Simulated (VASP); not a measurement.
# WS2 in VASP: notebook

Runs on WS2. Level: PBEsol. Tasks: single point.

All numbers are computed with VASP 6.6.1; they aren't measurements. Logs are shortened: lines on timing, memory, paths and dates and some standing lists are left out, and cuts for length are marked.

### Step 1. The cell of the first run

The cell holds a slab with vacuum, 3 atoms: a = 3.146 Å, b = 3.146 Å, c = 17.208 Å, α = 90.00°, β = 90.00°, γ = 120.00°.

### Step 2. Single point, PBEsol (strain along c alone, the other axes held: +1.5 %, then relaxed in part)

INCAR reads:

```
PREC = Accurate
ENCUT = 520
EDIFF = 1E-6
ISMEAR = 0
SIGMA = 0.02
LREAL = F
LASPH = T
NELM = 60
ALGO = Normal
ISIF = 2
LWAVE = F
LCHARG = F
GGA = PS
NBANDS = 20
```

KPOINTS reads:

```
Automatic mesh
0
Gamma
  12 12 2
```

POSCAR reads:

```
WS2
1.0
    3.1457762274      0.0000000000      0.0000000000
   -1.5728881137      2.7243221276      0.0000000000
    0.0000000000      0.0000000000     17.2077223777
W S
1 2
Direct
    0.3333333333      0.6666666667      0.0000000000
    0.6666666667      0.3333333333      0.9089535471
    0.6666666667      0.3333333333      0.0910464529
```

Potentials or basis: VASP PAW PBE potentials, release 64 (W_sv, S).

Launch:

```
cat potpaw_PBE.64/W_sv/POTCAR potpaw_PBE.64/S/POTCAR > POTCAR
mpirun -np 1 vasp_std > vasp.out
```

OUTCAR:

```text
PREC = Accurate
   ENCUT = 520
   EDIFF = 1E-6
   ISMEAR = 0
   LREAL = F
   LASPH = T
   NELM = 60
   ISIF = 2
   GGA = PS

 ion  position               nearest neighbor table
   1  0.333  0.667  0.000-   2 2.40   3 2.40   2 2.40   3 2.40   2 2.40   3 2.40
   2  0.667  0.333  0.909-   1 2.40   1 2.40   1 2.40
   3  0.667  0.333  0.091-   1 2.40   1 2.40   1 2.40

  LATTYP: Found a hexagonal cell.
 ALAT       =     3.1457762274
 C/A-ratio  =     5.4701037626

  Lattice vectors:

 A1 = (   3.1457762274,   0.0000000000,   0.0000000000)
 A2 = (  -1.5728881137,   2.7243221276,   0.0000000000)
 A3 = (   0.0000000000,   0.0000000000,  17.2077223777)

Analysis of symmetry for initial positions (statically):
=====================================================================
 Subroutine PRICEL returns:
 Original cell was already a primitive cell.

 Routine SETGRP: Setting up the symmetry group for a
 hexagonal supercell.

 Subroutine GETGRP returns: Found 12 space group operations
 (whereof 12 operations were pure point group operations)
 out of a pool of 24 trial point group operations.

The static configuration has the point symmetry D_3h.

Analysis of symmetry for dynamics (positions and initial velocities):
=====================================================================
 Subroutine PRICEL returns:
 Original cell was already a primitive cell.

 Routine SETGRP: Setting up the symmetry group for a
 hexagonal supercell.

 Subroutine GETGRP returns: Found 12 space group operations
 (whereof 12 operations were pure point group operations)
 out of a pool of 24 trial point group operations.

The dynamic configuration has the point symmetry D_3h.

 Subroutine INISYM returns: Found 12 space group operations
 (whereof 12 operations are pure point group operations),
 and found     1 'primitive' translations

----------------------------------------------------------------------------------------

                                     Primitive cell

  volume of cell :     147.4720

  direct lattice vectors                    reciprocal lattice vectors
     3.145776227  0.000000000  0.000000000     0.317886565  0.183531894  0.000000000
    -1.572888114  2.724322128  0.000000000     0.000000000  0.367063788  0.000000000
     0.000000000  0.000000000 17.207722378     0.000000000  0.000000000  0.058113443

  length of vectors
     3.145776227  3.145776227 17.207722378     0.367063788  0.367063788  0.058113443

  position of ions in fractional coordinates (direct lattice)
     0.333333333  0.666666667  0.000000000
     0.666666667  0.333333333  0.908953547
     0.666666667  0.333333333  0.091046453

  ion indices of the primitive-cell ions
   primitive index   ion index
                 1           1
                 2           2
                 3           3

----------------------------------------------------------------------------------------

 KPOINTS: Automatic mesh

Automatic generation of k-mesh.
 Grid dimensions read from file:
 generate k-points for:   12   12    2

 Generating k-lattice:

  Cartesian coordinates                     Fractional coordinates (reciprocal lattice)
     0.026490547  0.015294325  0.000000000     0.083333333  0.000000000  0.000000000
     0.000000000  0.030588649  0.000000000     0.000000000  0.083333333  0.000000000
     0.000000000  0.000000000  0.029056722     0.000000000  0.000000000  0.500000000

  Length of vectors
     0.030588649  0.030588649  0.029056722

  Shift w.r.t. Gamma in fractional coordinates (k-lattice)
     0.000000000  0.000000000  0.000000000

 Subroutine IBZKPT returns following result:
 ===========================================

 Found     38 irreducible k-points:

 Following reciprocal coordinates:
            Coordinates               Weight
  0.000000  0.000000  0.000000      1.000000
  0.083333  0.000000  0.000000      6.000000
  0.166667  0.000000  0.000000      6.000000
  0.250000  0.000000  0.000000      6.000000
  0.333333  0.000000  0.000000      6.000000
  0.416667  0.000000  0.000000      6.000000
[... 16 lines left out ...]
  0.250000  0.000000  0.500000      6.000000
  0.333333  0.000000  0.500000      6.000000
 [... further k-points ...]
   k-points           NKPTS =     38   k-points in BZ     NKDIM =     38   number of bands    NBANDS=     20
   number of dos      NEDOS =    301   number of ions     NIONS =      3
   total plane-waves  NPLWV =  73728
   dimension x,y,z NGX =    24 NGY =   24 NGZ =  128
   dimension x,y,z NGXF=    48 NGYF=   48 NGZF=  256
   ions per type =               1   2
   NGX,Y,Z   is equivalent  to a cutoff of  12.68, 12.68, 12.37 a.u.
   NGXF,Y,Z  is equivalent  to a cutoff of  25.37, 25.37, 24.73 a.u.
 SYSTEM =  unknown system
   PREC   = accura    normal or accurate (medium, high low for compatibility)
   ISTART =      0    job   : 0-new  1-cont  2-samecut
   ICHARG =      2    charge: 1-file 2-atom 10-const
   ISPIN  =      1    spin polarized calculation?
   LNONCOLLINEAR =      F non collinear calculations
   LSORBIT =      F    spin-orbit coupling
   LASPH  =      T    aspherical Exc in radial PAW
   ENCUT  =  520.0 eV  38.22 Ry    6.18 a.u.   5.85  5.85 31.99*2*pi/ulx,y,z
   NELM   =     60;   NELMIN=  2; NELMDL= -5     # of ELM steps
   EDIFF  = 0.1E-05   stopping-criterion for ELM
   LREAL  =      F    real-space projection
   EDIFFG = 0.1E-04   stopping-criterion for IOM
   NSW    =      0    number of steps for IOM
   IBRION =     -1    ionic relax: 0-MD 1-quasi-New 2-CG
   NFREE  =      0    steps in history (QN), initial steepest desc. (CG)
   ISIF   =      2    stress and relaxation
   ISYM   =      2    0-nonsym 1-usesym 2-fastsym
   POTIM  = 0.5000    time-step for ionic-motion
   TEBEG  =    0.0;   TEEND  =   0.0 temperature during run
   PSTRESS=    0.0 pullay stress
   NELECT =      26.0000    total number of electrons
   NUPDOWN=      -1.0000    fix difference up-down
   EMIN   =  10.00;   EMAX   =-10.00  energy-range for DOS
   EFERMI =   0.00;   METHOD = LEGACY
   ISMEAR =     0;   SIGMA  =   0.02  broadening in eV -4-tet -1-fermi 0-gaus
   EFERMI_NEDOS =   21; number of points for ismear=-14 and -15
   IALGO  =     38    algorithm
   IMIX   =      4    mixing-type and parameters
     AMIX     =   0.40;   BMIX     =  1.00
     AMIX_MAG =   1.60;   BMIX_MAG =  1.00
  volume/ion in A,a.u.               =      49.16       331.73
  Fermi-wavevector in a.u.,A,eV,Ry     =   0.917972  1.734715 11.465254  0.842672
  Thomas-Fermi vector in A             =   2.043001
   LORBIT       =      0    0 simple, 1 ext, 2 COOP (PROOUT), +10 PAW based schemes
   GGA     = PS    functional components
   LHFCALC =     F    Hartree Fock is set to
   AEXX    =    0.0000 exact exchange contribution
   IVDW    =     0    specifies the selected vdW correction
   LEPSILON=     F    determine dielectric tensor
   LRPA    =     F    only Hartree local field effects (RPA)
 non-spin polarized calculation
 Gauss-broadening in eV      SIGMA  =   0.02
  energy-cutoff  :      520.00
  volume of cell :      147.47
 maximum number of plane-waves:      4004
 NGX is ok and might be reduce to    24

 number of electron      25.9999998 magnetization

 Free energy of the ion-electron system (eV)
  ---------------------------------------------------
  ext. energy  EPLUGINS =         0.00000000
  ---------------------------------------------------
  free energy    TOTEN  =       -25.24900783 eV

  energy without entropy =      -25.24900783  energy(sigma->0) =      -25.24900783

 E-fermi :  -1.0351     XC(G=0):  -4.5349

 val. band max:       -1.2142003473   @ k =   0.3333   0.3333   0.5000
 cond. band min:       0.7262248246   @ k =   0.3333   0.3333   0.0000
 fundamental gap:      1.9404251718
 Fermi energy:        -1.0351293439

 k-point     1 :       0.0000    0.0000    0.0000
  band No.  band energies     occupation
      1     -75.1193      2.00000
      2     -39.3978      2.00000
      3     -39.2032      2.00000
      4     -39.2032      2.00000
      5     -16.1060      2.00000
      6     -14.4119      2.00000
[... 12 lines left out ...]
     19       4.3239      0.00000
     20       4.4395      0.00000

 k-point     2 :       0.0833    0.0000    0.0000
  band No.  band energies     occupation
      1     -75.1179      2.00000
      2     -39.3930      2.00000
      3     -39.2294      2.00000
      4     -39.2093      2.00000
      5     -15.9848      2.00000
      6     -14.3673      2.00000
[... 12 lines left out ...]
     19       4.4645      0.00000
     20       4.8570      0.00000

 k-point     3 :       0.1667    0.0000    0.0000
  band No.  band energies     occupation
      1     -75.1142      2.00000
      2     -39.3801      2.00000
      3     -39.3003      2.00000
      4     -39.2257      2.00000
      5     -15.6394      2.00000
      6     -14.2405      2.00000
[... 12 lines left out ...]
     19       4.8696      0.00000
     20       5.6924      0.00000

 k-point     4 :       0.2500    0.0000    0.0000
  band No.  band energies     occupation
      1     -75.1092      2.00000
      2     -39.3958      2.00000
      3     -39.3623      2.00000
      4     -39.2482      2.00000
      5     -15.1246      2.00000
      6     -14.0536      2.00000
[... 12 lines left out ...]
     19       5.4814      0.00000
     20       6.1868      0.00000

 k-point     5 :       0.3333    0.0000    0.0000
  band No.  band energies     occupation
      1     -75.1042      2.00000
      2     -39.4897      2.00000
      3     -39.3445      2.00000
      4     -39.2705      2.00000
      5     -14.5388      2.00000
      6     -13.8472      2.00000
[... 12 lines left out ...]
     19       6.0805      0.00000
     20       6.1853      0.00000

 k-point     6 :       0.4167    0.0000    0.0000
  band No.  band energies     occupation
      1     -75.1006      2.00000
      2     -39.5576      2.00000
      3     -39.3315      2.00000
      4     -39.2867      2.00000
      5     -14.0397      2.00000
      6     -13.6803      2.00000
[... 12 lines left out ...]
     19       6.3142      0.00000
     20       6.5022      0.00000

 k-point     7 :       0.5000    0.0000    0.0000
  band No.  band energies     occupation
      1     -75.0992      2.00000
      2     -39.5822      2.00000
      3     -39.3267      2.00000
      4     -39.2927      2.00000
      5     -13.8349      2.00000
      6     -13.6152      2.00000
[... 12 lines left out ...]
     19       6.4237      0.00000
     20       6.7413      0.00000
[... 277 lines left out ...]
 k-point    20 :       0.0000    0.0000    0.5000
  band No.  band energies     occupation
      1     -75.1192      2.00000
      2     -39.3978      2.00000
      3     -39.2032      2.00000
      4     -39.2032      2.00000
      5     -16.1060      2.00000
      6     -14.4119      2.00000
[... 12 lines left out ...]
     19       4.1098      0.00000
     20       4.6163      0.00000

 k-point    21 :       0.0833    0.0000    0.5000
  band No.  band energies     occupation
      1     -75.1179      2.00000
      2     -39.3930      2.00000
      3     -39.2294      2.00000
      4     -39.2093      2.00000
      5     -15.9848      2.00000
      6     -14.3673      2.00000
[... 12 lines left out ...]
     19       4.2607      0.00000
     20       5.0142      0.00000

 k-point    22 :       0.1667    0.0000    0.5000
  band No.  band energies     occupation
      1     -75.1142      2.00000
      2     -39.3801      2.00000
      3     -39.3003      2.00000
      4     -39.2257      2.00000
      5     -15.6394      2.00000
      6     -14.2405      2.00000
[... 12 lines left out ...]
     19       4.7592      0.00000
     20       5.9939      0.00000

 k-point    23 :       0.2500    0.0000    0.5000
  band No.  band energies     occupation
      1     -75.1092      2.00000
      2     -39.3958      2.00000
      3     -39.3623      2.00000
      4     -39.2482      2.00000
      5     -15.1246      2.00000
      6     -14.0536      2.00000
[... 12 lines left out ...]
     19       5.3120      0.00000
     20       6.5593      0.00000

 k-point    24 :       0.3333    0.0000    0.5000
  band No.  band energies     occupation
      1     -75.1042      2.00000
      2     -39.4897      2.00000
      3     -39.3445      2.00000
      4     -39.2705      2.00000
      5     -14.5388      2.00000
      6     -13.8472      2.00000
[... 12 lines left out ...]
     19       6.0183      0.00000
     20       6.2625      0.00000

 [... further k-points ...]
[... 5 lines left out ...]
  --------------------------------------------------------------------------------------
  -------------------------------------------------------------------------------------
  Total        0.0399269      0.0399269      0.0493166     -0.0000000      0.0000000      0.0000000
  in kB        0.4337771      0.4337771      0.5357896     -0.0000000      0.0000000      0.0000000
  external PRESSURE =       0.4677813 kB  Pullay stress =       0.0000000 kB

 VOLUME and BASIS-vectors are now :
 -----------------------------------------------------------------------------
  energy-cutoff  :      520.00
  volume of cell :      147.47
      direct lattice vectors                 reciprocal lattice vectors
     3.145776227  0.000000000  0.000000000     0.317886565  0.183531894  0.000000000
    -1.572888114  2.724322128  0.000000000     0.000000000  0.367063788  0.000000000
     0.000000000  0.000000000 17.207722378     0.000000000  0.000000000  0.058113443

 POSITION                                       TOTAL-FORCE (eV/Angst)
 -----------------------------------------------------------------------------------
     -0.00000      1.81621      0.00000         0.000000      0.000000      0.000000
      1.57289      0.90811     15.64102        -0.000000      0.000000     -0.024778
      1.57289      0.90811      1.56670         0.000000      0.000000      0.024778
 -----------------------------------------------------------------------------------
    total drift:                               -0.000000      0.000000     -0.000000

  FREE ENERGIE OF THE ION-ELECTRON SYSTEM (eV)
  ---------------------------------------------------
  free  energy   TOTEN  =       -25.2490078341 eV

  energy  without entropy=      -25.2490078341  energy(sigma->0) =      -25.24900783
```

Run time: 6.1 min. Hardware: 1 thread of AMD EPYC 7R43 (Zen 3), shared host; peak memory 0.25 GiB.

What came out:

```yaml
Free_energy: -25.2490 eV
Largest_force: 0.025 eV/Å
Band_gap_on_the_k_mesh: 1.94 eV
```

Forces in eV/Å, atoms in the order of the input:
```
W    0.000  0.000  0.000
S    0.000  0.000 -0.025
S    0.000  0.000  0.025
```

Levels at points of the mesh, in eV from the valence-band top:
```tsv
k point	band 11	band 12	band 13	band 14	band 15	band 16
(0.00, 0.00, 0.00)	-1.57	-1.57	-0.13	2.99	2.99	3.17
(0.50, 0.00, 0.00)	-2.19	-1.19	-0.96	3.01	3.43	4.09
(0.00, 0.00, 0.50)	-1.57	-1.57	-0.13	2.99	2.99	3.17
(0.50, 0.00, 0.50)	-2.19	-1.19	-0.96	3.01	3.43	4.09
```

Caveat: the cell differs from its parent crystal (strain along c alone, the other axes held: +1.5 %, then relaxed in part); there is no dipole correction, which matters where the two faces differ; the PAW data sets were made with another functional, which shifts forces and pressure a little; spin-orbit coupling is left out, which moves the levels of the heavy elements.

(Continued in part 2 of 2.)
